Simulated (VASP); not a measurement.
# C (P6_3/mmc) in VASP: single point with PBE

Aim: the single point of C with PBE.

Everything below comes from runs of VASP 6.6.1. Logs are shortened: lines on timing, memory, paths and dates and some standing lists are left out, and cuts for length are marked.

## (1) The cell of the first run

The structure is hexagonal, space group P6_3/mmc (No. 194). The conventional cell has a = 2.522 Å, b = 2.522 Å, c = 8.237 Å, α = 90.00°, β = 90.00°, γ = 120.00°. C (site symmetry 3m) has 4 C at 1.54 Å within 2.1 Å. Within 2.1 Å of C (site symmetry 3m) lie 4 C at 1.54 Å.

## (2) Single point, PBE

INCAR reads:

```
SYSTEM = C
PREC = Accurate
ENCUT = 600
EDIFF = 1E-6
ISMEAR = -1
SIGMA = 0.1
LREAL = .False.
LASPH = .True.
NELM = 120
ALGO = Normal
ISIF = 2
LWAVE = .False.
LCHARG = .False.
GGA = PE
NBANDS = 26
GGA_COMPAT = .False.
```

KPOINTS reads:

```
Automatic mesh
0
Gamma
  12 12 3
  0 0 0
```

POSCAR reads:

```
C
1.0
    2.5221000000      0.0000000000      0.0000000000
   -1.2610500000      2.1842030000      0.0000000000
    0.0000000000      0.0000000000      8.2371000000
C
8
Direct
    0.0000000000      0.0000000000      0.0937500000
    0.0000000000      0.0000000000      0.5937500000
    0.0000000000      0.0000000000      0.4062500000
    0.0000000000      0.0000000000      0.9062500000
    0.3333333333      0.6666666667      0.1562500000
    0.6666666667      0.3333333333      0.6562500000
    0.3333333333      0.6666666667      0.3437500000
    0.6666666667      0.3333333333      0.8437500000
```

Potentials or basis: VASP PAW PBE potentials, release 64 (C).

Started as:

```sh
$ cat potpaw_PBE.64/C/POTCAR > POTCAR
$ mpirun -np 1 vasp_std > vasp.out
```

OUTCAR:

```text
SYSTEM = C
   PREC = Accurate
   ENCUT = 600
   EDIFF = 1E-6
   ISMEAR = -1
   LREAL = .False.
   LASPH = .True.
   NELM = 120
   ISIF = 2
   GGA = PE

 ion  position               nearest neighbor table
   1  0.000  0.000  0.094-   4 1.54   5 1.54   5 1.54   5 1.54
   2  0.000  0.000  0.594-   3 1.54   6 1.54   6 1.54   6 1.54
   3  0.000  0.000  0.406-   2 1.54   7 1.54   7 1.54   7 1.54
   4  0.000  0.000  0.906-   1 1.54   8 1.54   8 1.54   8 1.54
   5  0.333  0.667  0.156-   7 1.54   1 1.54   1 1.54   1 1.54
   6  0.667  0.333  0.656-   8 1.54   2 1.54   2 1.54   2 1.54
   7  0.333  0.667  0.344-   5 1.54   3 1.54   3 1.54   3 1.54
   8  0.667  0.333  0.844-   6 1.54   4 1.54   4 1.54   4 1.54

  LATTYP: Found a hexagonal cell.
 ALAT       =     2.5221000000
 C/A-ratio  =     3.2659688355

  Lattice vectors:

 A1 = (   2.5221000000,   0.0000000000,   0.0000000000)
 A2 = (  -1.2610500000,   2.1842030000,   0.0000000000)
 A3 = (   0.0000000000,   0.0000000000,   8.2371000000)

Analysis of symmetry for initial positions (statically):
=====================================================================
 Subroutine PRICEL returns:
 Original cell was already a primitive cell.

 Routine SETGRP: Setting up the symmetry group for a
 hexagonal supercell.

 Subroutine GETGRP returns: Found 24 space group operations
 (whereof 12 operations were pure point group operations)
 out of a pool of 24 trial point group operations.

The static configuration has the point symmetry D_3d.
 The point group associated with its full space group is D_6h.

Analysis of symmetry for dynamics (positions and initial velocities):
=====================================================================
 Subroutine PRICEL returns:
 Original cell was already a primitive cell.

 Routine SETGRP: Setting up the symmetry group for a
 hexagonal supercell.

 Subroutine GETGRP returns: Found 24 space group operations
 (whereof 12 operations were pure point group operations)
 out of a pool of 24 trial point group operations.

The dynamic configuration has the point symmetry D_3d.
 The point group associated with its full space group is D_6h.

 Subroutine INISYM returns: Found 24 space group operations
 (whereof 12 operations are pure point group operations),
 and found     1 'primitive' translations

----------------------------------------------------------------------------------------
[... 109 lines left out ...]
   IBRION =     -1    ionic relax: 0-MD 1-quasi-New 2-CG
   NFREE  =      0    steps in history (QN), initial steepest desc. (CG)
   ISIF   =      2    stress and relaxation
   ISYM   =      2    0-nonsym 1-usesym 2-fastsym
   POTIM  = 0.5000    time-step for ionic-motion
   TEBEG  =    0.0;   TEEND  =   0.0 temperature during run
   PSTRESS=    0.0 pullay stress
   NELECT =      32.0000    total number of electrons
   NUPDOWN=      -1.0000    fix difference up-down
   EMIN   =  10.00;   EMAX   =-10.00  energy-range for DOS
   EFERMI =   0.00;   METHOD = LEGACY
   ISMEAR =    -1;   SIGMA  =   0.10  broadening in eV -4-tet -1-fermi 0-gaus
   EFERMI_NEDOS =   21; number of points for ismear=-14 and -15
   IALGO  =     38    algorithm
   IMIX   =      4    mixing-type and parameters
     AMIX     =   0.40;   BMIX     =  1.00
     AMIX_MAG =   1.60;   BMIX_MAG =  1.00
  volume/ion in A,a.u.               =       5.67        38.28
  Fermi-wavevector in a.u.,A,eV,Ry     =   1.457186  2.753682 28.890483  2.123391
  Thomas-Fermi vector in A             =   2.574017
   LORBIT       =      0    0 simple, 1 ext, 2 COOP (PROOUT), +10 PAW based schemes
   GGA     = PE    functional components
   LHFCALC =     F    Hartree Fock is set to
   AEXX    =    0.0000 exact exchange contribution
   IVDW    =     0    specifies the selected vdW correction
   LEPSILON=     F    determine dielectric tensor
   LRPA    =     F    only Hartree local field effects (RPA)
 non-spin polarized calculation
  energy-cutoff  :      600.00
  volume of cell :       45.38
 maximum number of plane-waves:      1534
   NGX = 11   NGY = 11   NGZ = 33

 number of electron      31.9999998 magnetization

 Free energy of the ion-electron system (eV)
  ---------------------------------------------------
  ext. energy  EPLUGINS =         0.00000000
  ---------------------------------------------------
  free energy    TOTEN  =       -72.66716203 eV

  energy without entropy =      -72.66716203  energy(sigma->0) =      -72.66716203

 E-fermi :  11.8097     XC(G=0): -13.2478

 val. band max:        9.8657888350   @ k =   0.0000   0.0000   0.0000
 cond. band min:      14.2790799047   @ k =   0.4167  -0.0000   0.0000
 fundamental gap:      4.4132910697
 Fermi energy:        11.8096539271

 k-point     1 :       0.0000    0.0000    0.0000
  band No.  band energies     occupation
      1     -11.7614      2.00000
      2     -10.0678      2.00000
      3     -10.0175      2.00000
      4      -5.9513      2.00000
      5      -3.6642      2.00000
      6       3.1272      2.00000
[... 685 lines left out ...]
     25      19.8839      0.00000
     26      21.6744      0.00000

 [... further k-points ...]

------------------------ aborting loop because EDIFF is reached ----------------------------------------

  FORCE on cell =-STRESS in cart. coord.  units (eV):
  Direction    XX          YY          ZZ          XY          YZ          ZX
  --------------------------------------------------------------------------------------
  -------------------------------------------------------------------------------------
  Total       -0.5226737     -0.5226739      2.9620743      0.0000000     -0.0000000      0.0000000
  in kB      -18.4548956    -18.4549012    104.5868052      0.0000000     -0.0000000      0.0000000
  external PRESSURE =      22.5590028 kB  Pullay stress =       0.0000000 kB

 VOLUME and BASIS-vectors are now :
 -----------------------------------------------------------------------------
  energy-cutoff  :      600.00
  volume of cell :       45.38
      direct lattice vectors                 reciprocal lattice vectors
     2.522100000  0.000000000  0.000000000     0.396494984  0.228916451  0.000000000
    -1.261050000  2.184203000  0.000000000     0.000000000  0.457832903  0.000000000
     0.000000000  0.000000000  8.237100000     0.000000000  0.000000000  0.121401950

 POSITION                                       TOTAL-FORCE (eV/Angst)
 -----------------------------------------------------------------------------------
      0.00000      0.00000      0.77223        -0.000000     -0.000000     -0.328490
      0.00000      0.00000      4.89078        -0.000000      0.000000     -0.328490
      0.00000      0.00000      3.34632        -0.000000     -0.000000      0.328490
      0.00000      0.00000      7.46487         0.000000      0.000000      0.328490
     -0.00000      1.45614      1.28705         0.000000     -0.000000     -0.319714
      1.26105      0.72807      5.40560        -0.000000      0.000000     -0.319714
     -0.00000      1.45614      2.83150         0.000000     -0.000000      0.319714
      1.26105      0.72807      6.95005        -0.000000      0.000000      0.319714
 -----------------------------------------------------------------------------------
    total drift:                               -0.000000      0.000000      0.000000

  FREE ENERGIE OF THE ION-ELECTRON SYSTEM (eV)
  ---------------------------------------------------
  free  energy   TOTEN  =       -72.6671620300 eV

  energy  without entropy=      -72.6671620299  energy(sigma->0) =      -72.66716203
```

Wall time 32 s (1 thread of Intel Xeon 8481C, shared host); peak memory 0.18 GiB.

What came out:

| Property | Result |
| --- | --- |
| Free energy | -72.6672 eV |
| Pressure | 2.3 GPa |
| Largest force | 0.328 eV/Å |
| Band gap on the k mesh | 4.41 eV (least direct gap 5.18 eV) |

Forces on the atoms (eV/Å):
```
C    0.000  0.000 -0.328
C    0.000  0.000 -0.328
C    0.000  0.000  0.328
C    0.000  0.000  0.328
C    0.000  0.000 -0.320
C    0.000  0.000 -0.320
C    0.000  0.000  0.320
C    0.000  0.000  0.320
```

Stress tensor (GPa, compression positive):
```
-1.85  0.00  0.00
 0.00 -1.85  0.00
 0.00  0.00 10.46
```

Caveat: the stress differs along the axes, from -2 to 10 GPa.
